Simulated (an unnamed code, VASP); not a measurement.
## In2As2F: VASP beside the unnamed code

```xyz
5
Lattice="4.3221 0.0000 0.0000 -2.1610 3.7430 0.0000 0.0000 0.0000 21.7387" Properties=species:S:1:pos:R:3 pbc="T T T"
As    0.0000    0.0000    4.0000
As    0.0000    2.4953    7.7327
In    0.0000    2.4953    4.8822
In    2.1610    1.2477    8.4387
F     1.6808    3.7430   10.9387
```

Alike in both runs: task single point; functional PBE; dispersion D3(BJ); k mesh 6 × 6 × 1; occupations gaussian, width 0.1 eV; no spin polarisation.

|  | VASP | unnamed code |
| --- | --- | --- |
| version | VASP 6.6.1 | unnamed code |
| potentials or method | VASP PAW PBE potentials, release 64 (As, In_d, F) | scalar-relativistic, plane waves, PAW |
| plane-wave cutoff (eV) | 520 | 420 |
| valence electrons in the cell | 43 | 63 |

```tsv
	VASP	unnamed code	unnamed code less VASP
gap on the k mesh at the Fermi level (eV)	none	none	-
rms of the force components (eV/Å)	0.513	0.513	0.0000
```

A gap of «none» marks a metal or a gap that the smearing closes. VASP's potentials hold 43 valence electrons a cell and the unnamed code's 63, so a difference there can come from the potentials and not from the codes.

Run times:

|  | VASP | unnamed code |
| --- | --- | --- |
| wall time | not given | 32 s |
| run on | 1 core | 1 thread |
| processor | AMD EPYC 7571 | Arm Neoverse V2 |
| launch command | `mpirun -np 1 vasp_std > vasp.out` | `dft run input.yaml --threads 1 --pin off --max-ram 3072MiB --backend cpu --events-out ev --progress --plain --runs-dir out` |

Each run was timed once on a shared host, so it is rough. A time includes anything else that the run computed. The unnamed code was a development build. These times show the scale of the cost.
